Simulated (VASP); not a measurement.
Here is a VASP 6.6.1 calculation.

INCAR

```
SYSTEM = C
  PREC = Accurate
  ENCUT = 600
  EDIFF = 1E-6
  ISMEAR = 0
  SIGMA = 0.1
  LREAL = .FALSE.
  LASPH = .TRUE.
  NELM = 120
  ALGO = Normal
  ISIF = 2
  LWAVE = .FALSE.
  LCHARG = .TRUE.
  GGA = PS
  LELF = .TRUE.
  LVHAR = .TRUE.
  NBANDS = 16
  GGA_COMPAT = .FALSE.
```

The input KPOINTS:

```
Automatic mesh
0
G
  9 9 6
  0 0 0
```

File POSCAR:

```
C
1.0
    2.4986121394      0.0000000000      0.0000000000
   -1.2493060697      2.1638615869      0.0000000000
    0.0000000000      0.0000000000      4.1610155871
C
4
Direct
    0.3333333333      0.6666666667     -0.0001385515
    0.6666666667      0.3333333333      0.4998614485
    0.3333333333      0.6666666667      0.3741385515
    0.6666666667      0.3333333333      0.8741385515
```

Potentials or basis: VASP PAW PBE potentials, release 64 (C).

Run with:

```console
$ cat potpaw_PBE.64/C/POTCAR > POTCAR
$ mpirun -np 1 vasp_std > vasp.out
```

**Question.** Estimate the largest force.

**Answer.** 0.013 eV/Å.

**Question.** Predict the pressure.

**Answer.** 0.5 GPa.

**Question.** What does it give for the band gap on the k mesh?

**Answer.** 3.03 eV (least direct gap 4.92 eV).

Stress tensor (GPa, compression positive):
```
0.57 0.00 0.00
0.00 0.57 0.00
0.00 0.00 0.30
```

Caveat: the PAW data sets were made with another functional, which shifts forces and pressure a little. A k mesh can miss the band edges.

The PBEsol single point behind this (4 atoms in its input) took 15 s of wall time on one MPI rank of Intel Xeon 8481C. The host was shared with other jobs.
